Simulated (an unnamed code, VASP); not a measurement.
## ZnAu: VASP beside the unnamed code

```
CELL_PARAMETERS angstrom
3.14700 0.00000 0.00000
0.00000 3.14700 0.00000
0.00000 0.00000 3.14700
ATOMIC_POSITIONS crystal
Zn 0.50000 0.50000 0.50000
Au 0.00000 0.00000 0.00000
```

Alike in both runs: task single point; functional PBEsol; k mesh 8 × 8 × 8; occupations fermi-dirac, width 0.0272 eV; no spin polarisation.

```csv
,VASP,unnamed code
version,VASP 6.6.1,unnamed code
potentials or method,"VASP PAW PBE potentials, release 64 (Zn, Au), cutoff 500 eV","all-electron LAPW, scalar-relativistic"
```

|  | VASP | unnamed code | unnamed code less VASP |
| --- | --- | --- | --- |
| pressure (GPa) | -2.0 | -2.1 | -0.11 |

VASP's potentials were made for PBE, not for PBEsol. The unnamed code ran all-electron here, and VASP with PAW potentials. The unnamed code's warnings: optics on partly filled bands.

Neither program's run includes spin-orbit coupling.

Time and hardware:

|  | VASP | unnamed code |
| --- | --- | --- |
| wall time | not given | 190 s |
| run on | 1 core | 1 thread |
| processor | AMD EPYC 7R13 | Arm Neoverse V2 |
| launch command | `mpirun -np 1 vasp_std > vasp.out` | `dft run input.yaml --threads 1 --pin off --max-ram 3072MiB --backend cpu --events-out ev --progress --plain --runs-dir out` |

Each run was timed once on a host shared with other jobs, which can slow it. A time includes anything else that the run computed. The unnamed code was a development build. These times show the scale of the cost.
